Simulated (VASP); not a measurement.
# SiNi (R3) in VASP: a series of runs

The runs below take SiNi through single point, with PBEsol.

All numbers are computed with VASP 6.6.1; they aren't measurements. Logs are shortened: lines on timing, memory, paths and dates and some standing lists are left out, and cuts for length are marked.

### 1 The cell of the first run

Symmetry: R3, No. 146, trigonal system. The conventional cell has a = 6.319 Å, b = 6.319 Å, c = 7.739 Å, α = 90.00°, β = 90.00°, γ = 120.00°. Within 3.0 Å of Si (site symmetry 3) lie 7 Ni at 2.24 to 2.54 Å and 6 Si at 2.69 to 2.88 Å. Si (site symmetry 1) has 7 Ni at 2.34 to 2.42 Å and 6 Si at 2.69 to 2.88 Å within 3.1 Å. Within 3.1 Å of Ni (site symmetry 3) lie 7 Si at 2.38 to 2.54 Å and 6 Ni at 2.75 Å. Within 3.0 Å of Ni (site symmetry 1) lie 7 Si at 2.24 to 2.49 Å and 6 Ni at 2.75 Å.

### 2 Single point, PBEsol (atom 1 (Si) moved -0.200 Å towards its neighbour atom 5 (Ni) at 2.341 Å)

Contents of INCAR:

```
  PREC = Accurate
  ENCUT = 520
  EDIFF = 1E-7
  ISMEAR = 0
  SIGMA = 0.15
  LREAL = F
  LASPH = T
  NELM = 60
  ALGO = Normal
  ISIF = 2
  LWAVE = F
  LCHARG = F
  GGA = PS
  NBANDS = 38
```

Contents of KPOINTS:

```
Automatic mesh
0
Gamma
  10 10 10
```

Contents of POSCAR:

```
SiNi
1.0
    4.4679769961      0.0000000000      0.0000000000
    0.0000000000      4.4679769961      0.0000000000
    0.0000000000      0.0000000000      4.4679769961
Si Ni
4 4
Direct
    0.8206206056      0.8206206056      0.8206206056
    0.6535354713      0.1535354713      0.3464645287
    0.3464645287      0.6535354713      0.1535354713
    0.1535354713      0.3464645287      0.6535354713
    0.1489904887      0.1489904887      0.1489904887
    0.3510095113      0.8510095113      0.6489904887
    0.6489904887      0.3510095113      0.8510095113
    0.8510095113      0.6489904887      0.3510095113
```

Potentials or basis: VASP PAW PBE potentials, release 64 (Si, Ni).

Started as:

```
$ cat potpaw_PBE.64/Si/POTCAR potpaw_PBE.64/Ni/POTCAR > POTCAR
$ mpirun -np 1 vasp_std > vasp.out
```

OUTCAR:

```text
PREC = Accurate
   ENCUT = 520
   EDIFF = 1E-7
   ISMEAR = 0
   LREAL = F
   LASPH = T
   NELM = 60
   ISIF = 2
   GGA = PS

 ion  position               nearest neighbor table
   1  0.821  0.821  0.821-   6 2.24   7 2.24   8 2.24   6 2.49   7 2.49   8 2.49   5 2.54   4 2.69
                             3 2.69   2 2.69   3 2.88   2 2.88   4 2.88
   2  0.654  0.154  0.346-   6 2.34   5 2.38   7 2.38   8 2.38   7 2.42   8 2.42   5 2.42   1 2.69
                             3 2.76   3 2.76   4 2.76   4 2.76   1 2.88
   3  0.346  0.654  0.154-   7 2.34   6 2.38   5 2.38   8 2.38   8 2.42   6 2.42   5 2.42   1 2.69
                             4 2.76   2 2.76   2 2.76   4 2.76   1 2.88
   4  0.154  0.346  0.654-   8 2.34   6 2.38   7 2.38   5 2.38   6 2.42   5 2.42   7 2.42   1 2.69
                             3 2.76   2 2.76   2 2.76   3 2.76   1 2.88
   5  0.149  0.149  0.149-   2 2.38   3 2.38   4 2.38   2 2.42   3 2.42   4 2.42   1 2.54   6 2.75
                             7 2.75   8 2.75   6 2.75   8 2.75   7 2.75
   6  0.351  0.851  0.649-   1 2.24   2 2.34   3 2.38   4 2.38   3 2.42   4 2.42   1 2.49   8 2.75
                             5 2.75   5 2.75   7 2.75   7 2.75   8 2.75
   7  0.649  0.351  0.851-   1 2.24   3 2.34   2 2.38   4 2.38   4 2.42   2 2.42   1 2.49   8 2.75
                             5 2.75   8 2.75   6 2.75   6 2.75   5 2.75
   8  0.851  0.649  0.351-   1 2.24   4 2.34   3 2.38   2 2.38   2 2.42   3 2.42   1 2.49   7 2.75
                             5 2.75   7 2.75   5 2.75   6 2.75   6 2.75

  LATTYP: Found a simple cubic cell.
 ALAT       =     4.4679769961

  Lattice vectors:

 A1 = (   4.4679769961,   0.0000000000,   0.0000000000)
 A2 = (   0.0000000000,   4.4679769961,   0.0000000000)
 A3 = (   0.0000000000,   0.0000000000,   4.4679769961)

Analysis of symmetry for initial positions (statically):
=====================================================================
 Subroutine PRICEL returns:
 Original cell was already a primitive cell.

 Routine SETGRP: Setting up the symmetry group for a
 simple cubic supercell.

 Subroutine GETGRP returns: Found  3 space group operations
 (whereof  3 operations were pure point group operations)
 out of a pool of 48 trial point group operations.

The static configuration has the point symmetry C_3 .

Analysis of symmetry for dynamics (positions and initial velocities):
=====================================================================
 Subroutine PRICEL returns:
 Original cell was already a primitive cell.

 Routine SETGRP: Setting up the symmetry group for a
 simple cubic supercell.

 Subroutine GETGRP returns: Found  3 space group operations
[... 125 lines left out ...]
   PSTRESS=    0.0 pullay stress
   NELECT =      56.0000    total number of electrons
   NUPDOWN=      -1.0000    fix difference up-down
   EMIN   =  10.00;   EMAX   =-10.00  energy-range for DOS
   EFERMI =   0.00;   METHOD = LEGACY
   ISMEAR =     0;   SIGMA  =   0.15  broadening in eV -4-tet -1-fermi 0-gaus
   EFERMI_NEDOS =   21; number of points for ismear=-14 and -15
   IALGO  =     38    algorithm
   IMIX   =      4    mixing-type and parameters
     AMIX     =   0.40;   BMIX     =  1.00
     AMIX_MAG =   1.60;   BMIX_MAG =  1.00
  volume/ion in A,a.u.               =      11.15        75.24
  Fermi-wavevector in a.u.,A,eV,Ry     =   1.401823  2.649062 26.736922  1.965108
  Thomas-Fermi vector in A             =   2.524646
   LORBIT       =      0    0 simple, 1 ext, 2 COOP (PROOUT), +10 PAW based schemes
   GGA     = PS    functional components
   LHFCALC =     F    Hartree Fock is set to
   AEXX    =    0.0000 exact exchange contribution
   IVDW    =     0    specifies the selected vdW correction
   LEPSILON=     F    determine dielectric tensor
   LRPA    =     F    only Hartree local field effects (RPA)
 non-spin polarized calculation
 Gauss-broadening in eV      SIGMA  =   0.15
  energy-cutoff  :      520.00
  volume of cell :       89.19
 maximum number of plane-waves:      2469
 NGX is ok and might be reduce to    36

 number of electron      56.0000012 magnetization

 Free energy of the ion-electron system (eV)
  ---------------------------------------------------
  ext. energy  EPLUGINS =         0.00000000
  ---------------------------------------------------
  free energy    TOTEN  =       -51.35287030 eV

  energy without entropy =      -51.32366268  energy(sigma->0) =      -51.33826649

 E-fermi :  12.1849     XC(G=0): -12.7889

 val. band max:       12.1797524025   @ k =   0.0000  -0.3000   0.2000
 cond. band min:      12.1883332547   @ k =  -0.4000   0.1000   0.1000
 fundamental gap:      0.0085808521
 Fermi energy:        12.1849224869

 k-point     1 :       0.0000    0.0000    0.0000
  band No.  band energies     occupation
      1      -2.2213      2.00000
      2       3.1958      2.00000
      3       3.3039      2.00000
      4       3.3039      2.00000
      5       5.7045      2.00000
      6       5.7045      2.00000
[... 973 lines left out ...]
     37      16.6265      0.00000
     38      16.9103      0.00000

 [... further k-points ...]

------------------------ aborting loop because EDIFF is reached ----------------------------------------

  FORCE on cell =-STRESS in cart. coord.  units (eV):
  Direction    XX          YY          ZZ          XY          YZ          ZX
  --------------------------------------------------------------------------------------
  -------------------------------------------------------------------------------------
  Total        1.0249621      1.0249621      1.0249621     -0.1018657     -0.1018657     -0.1018657
  in kB       18.4113493     18.4113493     18.4113493     -1.8298099     -1.8298099     -1.8298099
  external PRESSURE =      18.4113493 kB  Pullay stress =       0.0000000 kB

 VOLUME and BASIS-vectors are now :
 -----------------------------------------------------------------------------
  energy-cutoff  :      520.00
  volume of cell :       89.19
      direct lattice vectors                 reciprocal lattice vectors
     4.467976996  0.000000000  0.000000000     0.223814939  0.000000000  0.000000000
     0.000000000  4.467976996  0.000000000     0.000000000  0.223814939  0.000000000
     0.000000000  0.000000000  4.467976996     0.000000000  0.000000000  0.223814939

 POSITION                                       TOTAL-FORCE (eV/Angst)
 -----------------------------------------------------------------------------------
      3.66651      3.66651      3.66651         1.396535      1.396535      1.396535
      2.91998      0.68599      1.54800         0.042216     -0.099180     -0.188596
      1.54800      2.91998      0.68599        -0.188596      0.042216     -0.099180
      0.68599      1.54800      2.91998        -0.099180     -0.188596      0.042216
      0.66569      0.66569      0.66569        -0.256742     -0.256742     -0.256742
      1.56830      3.80229      2.89967        -0.706795      0.033061     -0.220500
      2.89967      1.56830      3.80229        -0.220500     -0.706795      0.033061
      3.80229      2.89967      1.56830         0.033061     -0.220500     -0.706795
 -----------------------------------------------------------------------------------
    total drift:                                0.000046      0.000045      0.000045

  FREE ENERGIE OF THE ION-ELECTRON SYSTEM (eV)
  ---------------------------------------------------
  free  energy   TOTEN  =       -51.3528703048 eV

  energy  without entropy=      -51.3236626820  energy(sigma->0) =      -51.33826649
```

OSZICAR:

```text
N       E                     dE             d eps       ncg     rms          rms(c)
DAV:   1     0.370395316420E+03    0.37040E+03   -0.24265E+04 13072   0.177E+03
DAV:   2    -0.259295418082E+02   -0.39632E+03   -0.38012E+03 13078   0.372E+02
DAV:   3    -0.568738134417E+02   -0.30944E+02   -0.29754E+02 14606   0.124E+02
DAV:   4    -0.579226861720E+02   -0.10489E+01   -0.10402E+01 15870   0.209E+01
DAV:   5    -0.579567181595E+02   -0.34032E-01   -0.34019E-01 16040   0.359E+00    0.287E+01
DAV:   6    -0.639027095831E+02   -0.59460E+01   -0.11505E+02 15350   0.155E+02    0.327E+01
DAV:   7    -0.512306905463E+02    0.12672E+02   -0.38937E+01 15482   0.107E+02    0.643E+00
DAV:   8    -0.516113216422E+02   -0.38063E+00   -0.63209E+00 20342   0.305E+01    0.553E+00
DAV:   9    -0.515496152468E+02    0.61706E-01   -0.17618E+00 16774   0.353E+01    0.494E+00
DAV:  10    -0.513504984169E+02    0.19912E+00   -0.75792E-01 15958   0.163E+01    0.701E-01
DAV:  11    -0.513536818096E+02   -0.31834E-02   -0.68847E-02 16620   0.230E+00    0.366E-01
DAV:  12    -0.513530031635E+02    0.67865E-03   -0.75061E-03 14848   0.122E+00    0.155E-01
DAV:  13    -0.513529626900E+02    0.40473E-04   -0.16663E-03 15458   0.656E-01    0.960E-02
DAV:  14    -0.513528793825E+02    0.83308E-04   -0.14662E-04 15202   0.217E-01    0.389E-02
DAV:  15    -0.513528703590E+02    0.90234E-05   -0.54808E-05 18910   0.830E-02    0.111E-02
DAV:  16    -0.513528702430E+02    0.11605E-06   -0.42527E-06 15554   0.164E-02    0.370E-03
DAV:  17    -0.513528703048E+02   -0.61823E-07   -0.17877E-07  9080   0.538E-03
   1 F= -.51352870E+02 E0= -.51338266E+02  d E =-.292076E-01
```

stdout:

```text
POSCAR found type information on POSCAR SiNi
 POSCAR found :  2 types and       8 ions
 scaLAPACK will be used
 -----------------------------------------------------------------------------
|                                                                             |
|                                                                             |
|     You enforced a specific xc type in the INCAR file but a different       |
|     I HOPE YOU KNOW WHAT YOU ARE DOING!                                     |
|                                                                             |
 -----------------------------------------------------------------------------

 LDA part: xc-table for (Slater+PW92), standard interpolation
 POSCAR, INCAR and KPOINTS ok, starting setup
 FFT: planning ... GRIDC
 FFT: planning ... GRID_SOFT
 FFT: planning ... GRID
 WAVECAR not read
 entering main loop
```

Wall time 20 min (1 thread of Intel Xeon 8259CL, shared host); peak memory 0.53 GiB.

Results:

```
Free energy            : -51.3529 eV
Pressure               : 1.8 GPa
Largest force          : 2.419 eV/Å
Band gap on the k mesh : zero (bands 28 and 29 overlap by 1.26 eV)
```

Forces on the atoms (eV/Å):
```
Si   1.397  1.397  1.397
Si   0.042 -0.099 -0.189
Si  -0.189  0.042 -0.099
Si  -0.099 -0.189  0.042
Ni  -0.257 -0.257 -0.257
Ni  -0.707  0.033 -0.221
Ni  -0.221 -0.707  0.033
Ni   0.033 -0.221 -0.707
```

Stress tensor (GPa, compression positive):
```
 1.84 -0.18 -0.18
-0.18  1.84 -0.18
-0.18 -0.18  1.84
```

Caveat: the cell differs from its parent crystal (atom 1 (Si) moved -0.200 Å towards its neighbour atom 5 (Ni) at 2.341 Å); the PAW data sets were made with another functional, which shifts forces and pressure a little.

### 3 Single point, PBEsol (atom 1 (Si) moved +0.150 Å towards its neighbour atom 5 (Ni) at 2.341 Å)

Contents of INCAR:

```
SYSTEM = SiNi
ALGO = Normal
EDIFF = 1E-6
ENCUT = 520
GGA = PS
ISIF = 2
ISMEAR = 0
LASPH = .TRUE.
LCHARG = .FALSE.
LREAL = .FALSE.
LWAVE = .FALSE.
NBANDS = 38
NELM = 80
PREC = Accurate
SIGMA = 0.15
```

Contents of KPOINTS:

```
k-points
0
G
  10 10 10
  0 0 0
```

POSCAR: that of step 2 with these lines changed.

```diff
@@ -8,3 +8,3 @@
 Direct
-    0.8206206056      0.8206206056      0.8206206056
+    0.8658474710      0.8658474710      0.8658474710
     0.6535354713      0.1535354713      0.3464645287
```

Potentials or basis: VASP PAW PBE potentials, release 64 (Si, Ni).

Started as:

```
$ cat potpaw_PBE.64/Si/POTCAR potpaw_PBE.64/Ni/POTCAR > POTCAR
$ mpirun -np 1 vasp_std > vasp.out
```

Run time: 21 min. Hardware: 1 thread of Intel Xeon 8259CL, shared host; peak memory 0.53 GiB.

Results (log left out):

```
Free energy            : -51.4513 eV
Pressure               : 0.9 GPa
Largest force          : 1.962 eV/Å
Band gap on the k mesh : zero (bands 28 and 29 overlap by 1.21 eV)
```

Forces in eV/Å, atoms in the order of the input:
```
Si  -1.133 -1.133 -1.133
Si  -0.038  0.081  0.175
Si   0.175 -0.038  0.081
Si   0.081  0.175 -0.038
Ni   0.503  0.503  0.503
Ni   0.318  0.007  0.086
Ni   0.086  0.318  0.007
Ni   0.007  0.086  0.318
```

Stress tensor (GPa, compression positive):
```
0.88 0.71 0.71
0.71 0.88 0.71
0.71 0.71 0.88
```

Levels at points of the mesh, in eV from the Fermi level:
| k point | band 25 | band 26 | band 27 | band 28 | band 29 | band 30 | band 31 | band 32 |
| --- | --- | --- | --- | --- | --- | --- | --- | --- |
| (0.00, 0.00, 0.00) | -1.68 | -1.68 | -1.65 | 1.01 | 1.01 | 1.02 | 1.45 | 1.45 |
| (0.50, 0.00, 0.00) | -2.05 | -2.02 | -0.68 | -0.60 | -0.20 | -0.15 | 2.77 | 2.81 |
| (0.50, 0.50, 0.00) | -1.58 | -1.54 | -1.02 | -0.97 | 0.34 | 0.41 | 0.84 | 0.98 |
| (0.50, 0.50, 0.50) | -1.85 | -1.85 | -1.81 | -1.76 | 4.18 | 4.25 | 4.25 | 4.43 |

Caveat: the cell differs from its parent crystal (atom 1 (Si) moved +0.150 Å towards its neighbour atom 5 (Ni) at 2.341 Å); the PAW data sets were made with another functional, which shifts forces and pressure a little. Spin polarisation is off, so any magnetic state and its effect on volume and gap are missing.
